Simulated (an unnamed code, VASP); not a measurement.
Two plane-wave programs on BaSc2C2

INCAR

```
SYSTEM = BaSc2C2
PREC = Accurate
ENCUT = 910
EDIFF = 1E-7
ISMEAR = 0
SIGMA = 0.1
LREAL = .False.
LASPH = .True.
NELM = 120
ALGO = Normal
ISIF = 3
LWAVE = .False.
LCHARG = .False.
GGA = PE
IBRION = 2
NSW = 90
EDIFFG = -0.04
GGA_COMPAT = .False.
NELMIN = 4
```

File KPOINTS:

```
Automatic mesh
0
Gamma
  4 4 4
  0 0 0
```

File POSCAR:

```
BaSc2C2
1.0
    4.3068027700      0.0000000000      0.0000000000
    0.0000000000      4.3068027700      0.0000000000
    0.0000000000      0.0000000000      5.9133505400
Ba Sc C
1 2 2
Direct
    0.0000000000      0.0000000000      0.0000000000
    0.5000000000      0.0000000000      0.5000000000
    0.0000000000      0.5000000000      0.5000000000
    0.5000000000      0.5000000000      0.8027901100
    0.5000000000      0.5000000000      0.1972098900
```

Input for the unnamed code:

```yaml
crystal:
  lattice:
    - [4.30680277, 0.0, 0.0]
    - [0.0, 4.30680277, 0.0]
    - [0.0, 0.0, 5.91335054]
  atoms:
    - { symbol: Ba, position: [0.0, 0.0, 0.0] }
    - { symbol: Sc, position: [0.5, 0.0, 0.5] }
    - { symbol: Sc, position: [0.0, 0.5, 0.5] }
    - { symbol: C, position: [0.5, 0.5, 0.80279011] }
    - { symbol: C, position: [0.5, 0.5, 0.19720989] }
basis:
  ecutwfc: 420
kpoints:
  mp_grid: { grid: [4, 4, 4] }
hamiltonian:
  xc: pbe
scf:
  occupations: { method: gaussian, width: 0.1 }
  lower_state_search: "off"
output:
  forces: true
  stress: true
  eigenvalues: true
relax:
  adjacent_minimum: "off"
  f_tol: 0.04
  max_steps: 70
  cell: { stress_tol: 0.4 }
```

Change from the starting cell: species swapped into the CeMg2Si2 type (P4/mmm, No. 123).

Alike in both runs: task relaxation of cell and atoms; functional PBE; k mesh 4 × 4 × 4; occupations gaussian, width 0.1 eV; no spin polarisation.

|  | VASP | unnamed code |
| --- | --- | --- |
| version | VASP 6.6.1 | unnamed code |
| potentials or method | VASP PAW PBE potentials, release 64 (Ba_sv, Sc_sv, C_h), cutoff 910 eV | scalar-relativistic, plane waves, PAW |
| valence electrons in the cell | 40 | 40 |

VASP gave:

| Property | Result |
| --- | --- |
| gap on the k mesh at the Fermi level, each at its own relaxed structure (eV) | none |
| relaxed volume (Å³/atom) | 17.31 |
| relaxed cell length with the largest relative difference (Å) | 4.916 |

**Question.** Which values does the unnamed code return?

**Answer.** gap on the k mesh at the Fermi level, each at its own relaxed structure (eV): none; relaxed volume (Å³/atom): 22.02; relaxed cell length with the largest relative difference (Å): 6.056.

A gap of «none» marks a metal or a gap that the smearing closes. One of these differences is far larger than is usual between the two programs; its cause wasn't traced.

The k mesh is coarse, so the values compare programs but aren't converged. Neither program's run includes spin-orbit coupling. Noted on VASP's run: the cutoff is short for stress, so the pressure is rough; the volume moved by over 15 %.

Cost of the runs:

|  | unnamed code | VASP |
| --- | --- | --- |
| wall time | 54 s | not given |
| run on | 1 thread | 1 core |
| processor | Intel Xeon Platinum 8488C (Sapphire Rapids) | Intel Xeon 6975P-C (Granite Rapids) |
| launch command | `dft run input.yaml --threads 1 --pin off --max-ram 2048MiB --backend cpu --events-out ev --progress --plain --runs-dir out` | `mpirun -np 1 vasp_std > vasp.out` |

Each run was timed once on a host shared with other jobs, which can slow it. The unnamed code's time covers its whole relaxation, of 12 steps. The unnamed code was a development build.
